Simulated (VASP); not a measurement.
Here is a VASP 6.6.1 calculation.

INCAR

```
SYSTEM = LiBr
PREC = Accurate
ENCUT = 750
EDIFF = 1E-6
ISMEAR = 0
SIGMA = 0.01
LREAL = .False.
LASPH = .True.
NELM = 120
ALGO = Normal
ISIF = 2
LWAVE = .False.
LCHARG = .False.
GGA = CA
NBANDS = 12
GGA_COMPAT = .False.
```

The input KPOINTS:

```
Automatic mesh
0
Gamma
  4 4 4
  0 0 0
```

Contents of POSCAR:

```
LiBr
1.0
    0.0000000000      2.7395485832      2.7395485832
    2.7395485832      0.0000000000      2.7395485832
    2.7395485832      2.7395485832      0.0000000000
Li Br
1 1
Direct
    0.0000000000      0.0000000000      0.0000000000
    0.5000000000      0.5000000000      0.5000000000
```

Potentials or basis: VASP PAW LDA potentials, release 64 (Li_sv, Br).

Command:

```bash
$ cat potpaw_LDA.64/Li_sv/POTCAR potpaw_LDA.64/Br/POTCAR > POTCAR
$ mpirun -np 1 vasp_std > vasp.out
```

Q: Estimate the band gap on the k mesh.

A: 4.71 eV, direct.

Q: Estimate the pressure.

A: -2.4 GPa.

Caveat: the k points lie up to 0.50 Å⁻¹ apart. A hybrid or GW would open this gap; LDA tends to underestimate it.

Run time: the LDA single point behind this (2 atoms in its input) needed 4.4 s (wall time) on one MPI rank of Intel Xeon Platinum 8559C (Emerald Rapids). The host was shared, so the time is rough.
